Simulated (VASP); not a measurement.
Cs2AgBiBr6:

```
CELL_PARAMETERS angstrom
0.00000 5.61610 5.61610
5.61610 0.00000 5.61610
5.61610 5.61610 0.00000
ATOMIC_POSITIONS crystal
Cs 0.25000 0.25000 0.25000
Cs 0.75000 0.75000 0.75000
Ag 0.50000 0.50000 0.50000
Bi 0.00000 0.00000 0.00000
Br 0.25055 0.74945 0.25055
Br 0.25055 0.74945 0.74945
Br 0.74945 0.25055 0.74945
Br 0.74945 0.25055 0.25055
Br 0.25055 0.25055 0.74945
Br 0.74945 0.74945 0.25055
```

```yaml
Program: VASP 6.6.1
Task: relaxation of cell and atoms
Functional: PBE
Potentials_or_basis: VASP PAW PBE potentials, release 64 (Cs_sv, Ag, Bi_d, Br)
Cutoff: 600 eV
k_mesh: 4 × 4 × 4
Occupations: gaussian, width 0.02 eV
Spin: no spin polarisation
```

At the start: pressure 1.9 GPa; volume 35.43 Å³/atom.

**Question.** Where does the relaxation end?

**Answer.** Over 7 steps the energy falls by 13.8 meV/atom and the volume is 37.81 Å³/atom (+6.7 %); space group Fm-3m (No. 225, to 0.1 Å) before and after.

Step by step:
```csv
step,energy change (eV),largest force (eV/Å),pressure (GPa),volume (Å³)
1,0.0000,0.2944,1.87,354.27
2,-0.1367,0.0207,0.10,375.86
3,-0.1370,0.0353,0.02,377.00
4,-0.1370,0.0292,0.05,376.53
5,-0.1373,0.0193,0.04,376.84
6,-0.1376,0.0058,0.02,377.59
7,-0.1376,0.0009,-0.01,378.07
```

Final structure:
```xyz
10
Lattice="0.0000 5.7391 5.7391 5.7391 0.0000 5.7391 5.7391 5.7391 0.0000" Properties=species:S:1:pos:R:3 pbc="T T T"
Cs    2.8696    2.8696    2.8696
Cs    8.6087    8.6087    8.6087
Ag    5.7391    5.7391    5.7391
Bi    0.0000    0.0000    0.0000
Br    5.7391    2.8855    5.7391
Br    8.5927    5.7391    5.7391
Br    5.7391    8.5927    5.7391
Br    2.8855    5.7391    5.7391
Br    5.7391    5.7391    2.8855
Br    5.7391    5.7391    8.5927
```

Timing: the PBE cell relaxation behind this (10 atoms in its input) took 14 min on one MPI rank of Intel Xeon 6975P-C (Granite Rapids). Launch command: `mpirun -np 1 vasp_std > vasp.out`. The host was shared with other jobs.
